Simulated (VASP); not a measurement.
# ZnSe: single point with PBE+D3(BJ)

The system is ZnSe, a slab with vacuum.

```
CELL_PARAMETERS angstrom
4.10688 0.00000 0.00000
-2.05344 3.55666 0.00000
0.00000 0.00000 20.48400
ATOMIC_POSITIONS crystal
Zn 0.33333 0.66667 0.51181
Se 0.66667 0.33333 0.48819
```

| Quantity | Value |
| --- | --- |
| Program | VASP 6.6.1 |
| Task | single point |
| Functional | PBE |
| Dispersion | D3(BJ) |
| Potentials or basis | VASP PAW PBE potentials, release 64 (Zn, Se) |
| Cutoff | 400 eV |
| k mesh | 9 × 9 × 1 |
| Occupations | gaussian, width 0.05 eV |
| Spin | no spin polarisation |
| Dipole correction | yes |
| Further INCAR settings | ALGO = Normal; EDIFF = 1e-06; NBANDS = 16; NELMDL = -8 |

```json
{"Largest force": "0.297 eV/Å", "Band gap on the k mesh": "1.81 eV", "Dispersion energy per atom": "-0.132 eV"}
```

Forces in eV/Å, atoms in the order of the input:
```
Zn   0.000  0.000 -0.297
Se   0.000  0.000  0.297
```

Levels at points of the mesh, in eV from the valence-band top:
```
           k point  band 6  band 7  band 8  band 9  band 10  band 11  band 12  band 13
(0.00, 0.00, 0.00)   -5.85   -1.64    0.00    0.00     1.81     4.48     5.63     5.87
```

Run time: 64 s on 1 thread of Intel Xeon 8481C (shared host), peak memory 0.34 GiB.
